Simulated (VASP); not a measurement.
A run of VASP 6.6.1 is set up as follows.

The input INCAR:

```
SYSTEM = InP
PREC = Accurate
ENCUT = 500
EDIFF = 1E-6
ISMEAR = 1
SIGMA = 0.1
LREAL = .False.
LASPH = .True.
NELM = 120
ALGO = Normal
ISIF = 2
LWAVE = .False.
LCHARG = .False.
GGA = PE
NBANDS = 16
GGA_COMPAT = .False.
```

File KPOINTS:

```
regular mesh
0
Gamma
  3 3 3
  0 0 0
```

File POSCAR:

```
InP
1.0
    0.0000000000      2.9305000000      2.9305000000
    2.9305000000      0.0000000000      2.9305000000
    2.9305000000      2.9305000000      0.0000000000
In P
1 1
Direct
    0.0040533701      0.0018778819     -0.0071742521
    0.2349739475      0.2430385095      0.2765952068
```

Potentials or basis: VASP PAW PBE potentials, release 64 (In_d, P).

Launch:

```bash
$ cat potpaw_PBE.64/In_d/POTCAR potpaw_PBE.64/P/POTCAR > POTCAR
$ mpirun -np 1 vasp_std > vasp.out
```

Task: Predict the largest force.

Result: 1.183 eV/Å.

Task: Estimate the band gap on the k mesh.

Result: 0.53 eV, direct.

Task: Predict the pressure.

Result: 4.5 GPa.

Stress tensor (GPa, compression positive):
```
 4.52  2.44 -1.60
 2.44  4.63 -2.24
-1.60 -2.24  4.48
```

Caveat: the k points lie up to 0.62 Å⁻¹ apart; spin-orbit coupling is left out, which moves the levels of the heavy elements; forces of over 1 eV/Å act on the atoms, so gaps and moduli don't describe the material at rest. PBE gaps usually lie below the measured ones, often by a third to a half.

The PBE single point behind this (2 atoms in its input) needed 7.6 s on one MPI rank of Intel Xeon Platinum 8559C (Emerald Rapids). The host was shared with other jobs.
